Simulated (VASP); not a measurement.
# SrTiO3 (P4/mmm) in VASP: single point with r2SCAN

Aim: the single point of SrTiO3 with r2SCAN.

Program: VASP 6.6.1. These are calculated values, not measurements. Logs are shortened: lines on timing, memory, paths and dates and some standing lists are left out, and cuts for length are marked.

**1. The cell of the first run**

The structure is tetragonal, space group P4/mmm (No. 123). Conventional cell: a = 3.978 Å, b = 3.978 Å, c = 3.911 Å, α = 90.00°, β = 90.00°, γ = 90.00°. Sr (site symmetry 4/mmm) has 12 O at 2.79 to 2.81 Å and 8 Ti at 3.43 Å within 3.7 Å. Within 2.6 Å of Ti (site symmetry 4/mmm) lie 6 O at 1.96 to 1.99 Å. Within 2.6 Å of O (site symmetry 4/mmm) lie 2 Ti at 1.96 Å. O (site symmetry mmm) has 2 Ti at 1.99 Å within 2.6 Å.

**2. Single point, r2SCAN**

The input, POSCAR:

```
SrTiO3
1.0
    3.9778368123      0.0000000000      0.0000000000
    0.0000000000      3.9778368123      0.0000000000
    0.0000000000      0.0000000000      3.9113039622
Sr Ti O
1 1 3
Direct
    0.0000000000      0.0000000000      0.0000000000
    0.5000000000      0.5000000000      0.5000000000
    0.5000000000      0.5000000000      0.0000000000
    0.5000000000      0.0000000000      0.5000000000
    0.0000000000      0.5000000000      0.5000000000
```

The input, INCAR.step1:

```
PREC = Accurate
ENCUT = 660
ISMEAR = 0
SIGMA = 0.02
LREAL = False
LASPH = True
NELM = 120
NBANDS = 28
GGA = PE
ALGO = Normal
EDIFF = 1E-5
LWAVE = True
LCHARG = False
GGA_COMPAT = False
```

The input, INCAR.step2:

```
PREC = Accurate
ENCUT = 660
EDIFF = 1E-6
ISMEAR = 0
SIGMA = 0.02
LREAL = False
LASPH = True
NELM = 120
ALGO = Normal
ISIF = 2
LWAVE = False
LCHARG = False
METAGGA = R2SCAN
LMIXTAU = True
NBANDS = 28
ISTART = 1
GGA_COMPAT = False
```

The input, KPOINTS:

```
regular mesh
0
Gamma
  8 8 8
```

Potentials or basis: VASP PAW PBE potentials, release 64 (Sr_sv, Ti_sv, O).

Run with:

```bash
$ cat potpaw_PBE.64/Sr_sv/POTCAR potpaw_PBE.64/Ti_sv/POTCAR potpaw_PBE.64/O/POTCAR > POTCAR
$ cp INCAR.step1 INCAR
$ mpirun -np 1 vasp_std > vasp.out
$ cp INCAR.step2 INCAR
$ mpirun -np 1 vasp_std > vasp.out
```

OUTCAR:

```text
PREC = Accurate
   ENCUT = 660
   EDIFF = 1E-6
   ISMEAR = 0
   LREAL = False
   LASPH = True
   NELM = 120
   ISIF = 2
   METAGGA = R2SCAN
   ISTART = 1

 ion  position               nearest neighbor table
   1  0.000  0.000  0.000-   4 2.79   5 2.79   4 2.79   5 2.79   5 2.79   5 2.79   4 2.79   4 2.79
                             3 2.81   3 2.81   3 2.81   3 2.81   2 3.43   2 3.43   2 3.43   2 3.43
   2  0.500  0.500  0.500-   3 1.96   3 1.96   5 1.99   4 1.99   4 1.99   5 1.99   1 3.43   1 3.43
                             1 3.43   1 3.43   1 3.43   1 3.43   1 3.43   1 3.43
   3  0.500  0.500  0.000-   2 1.96   2 1.96   1 2.81   1 2.81   1 2.81   1 2.81
   4  0.500  0.000  0.500-   2 1.99   2 1.99   1 2.79   1 2.79   1 2.79   1 2.79
   5  0.000  0.500  0.500-   2 1.99   2 1.99   1 2.79   1 2.79   1 2.79   1 2.79

  LATTYP: Found a simple tetragonal cell.
 ALAT       =     3.9778368123
 C/A-ratio  =     0.9832741127

  Lattice vectors:

 A1 = (   3.9778368123,   0.0000000000,   0.0000000000)
 A2 = (   0.0000000000,   3.9778368123,   0.0000000000)
 A3 = (   0.0000000000,   0.0000000000,   3.9113039622)

Analysis of symmetry for initial positions (statically):
=====================================================================
 Subroutine PRICEL returns:
 Original cell was already a primitive cell.

 Routine SETGRP: Setting up the symmetry group for a
 simple tetragonal supercell.

 Subroutine GETGRP returns: Found 16 space group operations
 (whereof 16 operations were pure point group operations)
 out of a pool of 16 trial point group operations.

The static configuration has the point symmetry D_4h.

Analysis of symmetry for dynamics (positions and initial velocities):
=====================================================================
 Subroutine PRICEL returns:
 Original cell was already a primitive cell.

 Routine SETGRP: Setting up the symmetry group for a
 simple tetragonal supercell.

 Subroutine GETGRP returns: Found 16 space group operations
 (whereof 16 operations were pure point group operations)
 out of a pool of 16 trial point group operations.

The dynamic configuration has the point symmetry D_4h.

 Subroutine INISYM returns: Found 16 space group operations
 (whereof 16 operations are pure point group operations),
 and found     1 'primitive' translations

[... 100 lines left out ...]
   EDIFF  = 0.1E-05   stopping-criterion for ELM
   LREAL  =      F    real-space projection
   EDIFFG = 0.1E-04   stopping-criterion for IOM
   NSW    =      0    number of steps for IOM
   IBRION =     -1    ionic relax: 0-MD 1-quasi-New 2-CG
   NFREE  =      0    steps in history (QN), initial steepest desc. (CG)
   ISIF   =      2    stress and relaxation
   ISYM   =      2    0-nonsym 1-usesym 2-fastsym
   POTIM  = 0.5000    time-step for ionic-motion
   TEBEG  =    0.0;   TEEND  =   0.0 temperature during run
   PSTRESS=    0.0 pullay stress
   NELECT =      40.0000    total number of electrons
   NUPDOWN=      -1.0000    fix difference up-down
   EMIN   =  10.00;   EMAX   =-10.00  energy-range for DOS
   EFERMI =   0.00;   METHOD = LEGACY
   ISMEAR =     0;   SIGMA  =   0.02  broadening in eV -4-tet -1-fermi 0-gaus
   EFERMI_NEDOS =   21; number of points for ismear=-14 and -15
   IALGO  =     38    algorithm
   IMIX   =      4    mixing-type and parameters
     AMIX     =   0.40;   BMIX     =  1.00
     AMIX_MAG =   1.60;   BMIX_MAG =  1.00
  volume/ion in A,a.u.               =      12.38        83.53
  Fermi-wavevector in a.u.,A,eV,Ry     =   1.415434  2.674783 27.258644  2.003454
  Thomas-Fermi vector in A             =   2.536873
   LORBIT       =      0    0 simple, 1 ext, 2 COOP (PROOUT), +10 PAW based schemes
   METAGGA = R2SCAN    functional components
   LHFCALC =     F    Hartree Fock is set to
   AEXX    =    0.0000 exact exchange contribution
   IVDW    =     0    specifies the selected vdW correction
   LEPSILON=     F    determine dielectric tensor
   LRPA    =     F    only Hartree local field effects (RPA)
 non-spin polarized calculation
 Gauss-broadening in eV      SIGMA  =   0.02
  energy-cutoff  :      660.00
  volume of cell :       61.89
 maximum number of plane-waves:      2413
 NGX is ok and might be reduce to    36

 number of electron      40.0000003 magnetization

 Free energy of the ion-electron system (eV)
  ---------------------------------------------------
  ext. energy  EPLUGINS =         0.00000000
  ---------------------------------------------------
  free energy    TOTEN  =       -63.30535107 eV

  energy without entropy =      -63.30535107  energy(sigma->0) =      -63.30535107

 E-fermi :   3.7319     XC(G=0): -11.7128

 val. band max:        3.5451065058   @ k =   0.5000   0.5000   0.5000
 cond. band min:       5.7078378860   @ k =   0.0000   0.0000   0.0000
 fundamental gap:      2.1627313802
 Fermi energy:         3.7318518640

 k-point     1 :       0.0000    0.0000    0.0000
  band No.  band energies     occupation
      1     -55.3120      2.00000
      2     -30.4919      2.00000
      3     -30.4788      2.00000
      4     -30.4788      2.00000
      5     -30.4554      2.00000
      6     -14.7488      2.00000
[... 733 lines left out ...]
     27      11.7423      0.00000
     28      12.5958      0.00000

 [... further k-points ...]

------------------------ aborting loop because EDIFF is reached ----------------------------------------

  FORCE on cell =-STRESS in cart. coord.  units (eV):
  Direction    XX          YY          ZZ          XY          YZ          ZX
  --------------------------------------------------------------------------------------
  -------------------------------------------------------------------------------------
  Total       -2.7099979     -2.7099979     -1.3022448      0.0000000      0.0000000      0.0000000
  in kB      -70.1558758    -70.1558758    -33.7122475      0.0000000      0.0000000      0.0000000
  external PRESSURE =     -58.0079997 kB  Pullay stress =       0.0000000 kB

 VOLUME and BASIS-vectors are now :
 -----------------------------------------------------------------------------
  energy-cutoff  :      660.00
  volume of cell :       61.89
      direct lattice vectors                 reciprocal lattice vectors
     3.977836812  0.000000000  0.000000000     0.251392917  0.000000000  0.000000000
     0.000000000  3.977836812  0.000000000     0.000000000  0.251392917  0.000000000
     0.000000000  0.000000000  3.911303962     0.000000000  0.000000000  0.255669212

 POSITION                                       TOTAL-FORCE (eV/Angst)
 -----------------------------------------------------------------------------------
      0.00000      0.00000      0.00000         0.000000      0.000000      0.000000
      1.98892      1.98892      1.95565         0.000000      0.000000      0.000000
      1.98892      1.98892      0.00000         0.000000      0.000000      0.000000
      1.98892      0.00000      1.95565         0.000000      0.000000      0.000000
      0.00000      1.98892      1.95565         0.000000      0.000000      0.000000
 -----------------------------------------------------------------------------------
    total drift:                                0.000000      0.000000      0.000000

  FREE ENERGIE OF THE ION-ELECTRON SYSTEM (eV)
  ---------------------------------------------------
  free  energy   TOTEN  =       -63.3053510736 eV

  energy  without entropy=      -63.3053510736  energy(sigma->0) =      -63.30535107
```

OSZICAR.step1:

```text
N       E                     dE             d eps       ncg     rms          rms(c)
DAV:   1     0.481635094494E+03    0.48164E+03   -0.24465E+04  4200   0.188E+03
DAV:   2     0.448658147297E+01   -0.47715E+03   -0.45552E+03  4600   0.483E+02
DAV:   3    -0.477178163860E+02   -0.52204E+02   -0.51620E+02  5608   0.150E+02
DAV:   4    -0.504782259030E+02   -0.27604E+01   -0.27537E+01  6524   0.296E+01
DAV:   5    -0.505612473335E+02   -0.83021E-01   -0.82996E-01  5676   0.426E+00    0.254E+01
DAV:   6    -0.402189199832E+02    0.10342E+02   -0.54590E+01  5972   0.634E+01    0.138E+01
DAV:   7    -0.402222612441E+02   -0.33413E-02   -0.88230E+00  5544   0.221E+01    0.104E+01
DAV:   8    -0.401299323431E+02    0.92329E-01   -0.12581E+00  5148   0.113E+01    0.345E+00
DAV:   9    -0.401247452722E+02    0.51871E-02   -0.26626E-01  5392   0.380E+00    0.138E+00
DAV:  10    -0.401079967480E+02    0.16749E-01   -0.84903E-02  5256   0.247E+00    0.514E-01
DAV:  11    -0.401061195806E+02    0.18772E-02   -0.13441E-02  6772   0.117E+00    0.176E-01
DAV:  12    -0.401059971182E+02    0.12246E-03   -0.11209E-03  4956   0.351E-01    0.135E-01
DAV:  13    -0.401059598346E+02    0.37284E-04   -0.16703E-04  6752   0.138E-01    0.772E-02
DAV:  14    -0.401059336589E+02    0.26176E-04   -0.36727E-04  5320   0.173E-01    0.273E-02
DAV:  15    -0.401059352061E+02   -0.15472E-05   -0.32759E-05  4416   0.464E-02
   1 F= -.40105935E+02 E0= -.40105935E+02  d E =-.504349E-27
```

It took 16 min on 1 thread of Oxide Virtual Turin-like, shared host; peak memory 0.31 GiB.

What came out:

```yaml
Free_energy: -63.3054 eV
Pressure: -5.8 GPa
Band_gap_on_the_k_mesh: 2.16 eV (least direct gap 2.57 eV)
```

Caveat: the cell stands under tension; the PAW data sets were made with another functional, which shifts forces and pressure a little.
